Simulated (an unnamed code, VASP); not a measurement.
**One calculation of TiB2, two programs**

```
Ti B
1.0
     2.99364    0.00000    0.00000
    -1.49682    2.59257    0.00000
     0.00000    0.00000    3.16019
Ti B
1 2
Direct
  0.00000 0.00000 0.00000
  0.33333 0.66667 0.50000
  0.66667 0.33333 0.50000
```

Alike in both runs: task relaxation of cell and atoms; functional LDA; k mesh 18 × 18 × 14; occupations fermi-dirac, width 0.15 eV; no spin polarisation.

|  | VASP | unnamed code |
| --- | --- | --- |
| version | VASP 6.6.1 | unnamed code |
| potentials or method | VASP PAW LDA potentials, release 64 (Ti_sv, B), cutoff 600 eV | scalar-relativistic, plane waves, PAW |
| valence electrons in the cell | 18 | 18 |

VASP gave:

- gap on the k mesh at the Fermi level, each at its own relaxed structure (eV): none
- relaxed volume (Å³/atom): 8.19
- relaxed cell length with the largest relative difference (Å): 3.162

Problem. What did the unnamed code give for the same quantities?

Solution. gap on the k mesh at the Fermi level, each at its own relaxed structure (eV): none; relaxed volume (Å³/atom): 8.18; relaxed cell length with the largest relative difference (Å): 3.160.

LDA's correlation is that of Perdew and Zunger in VASP and of Perdew and Wang (1992) in the unnamed code. A gap of «none» marks a metal or a gap that the smearing closes.

Cost of the runs:

|  | VASP | unnamed code |
| --- | --- | --- |
| wall time | not given | 3.9 s |
| run on | 1 core | 4 threads |
| processor | Intel Xeon Platinum 8559C (Emerald Rapids) | Intel Xeon 6975P-C (Granite Rapids) |
| launch command | `mpirun -np 1 vasp_std > vasp.out` | `dft run input.yaml --threads 4 --pin off --max-ram 10240MiB --backend cpu --events-out ev --progress --plain --runs-dir out` |

Each run was timed once on a shared host, so it is rough. The unnamed code's time covers its whole relaxation, of 4 steps. The unnamed code was a development build. These times show the scale of the cost.
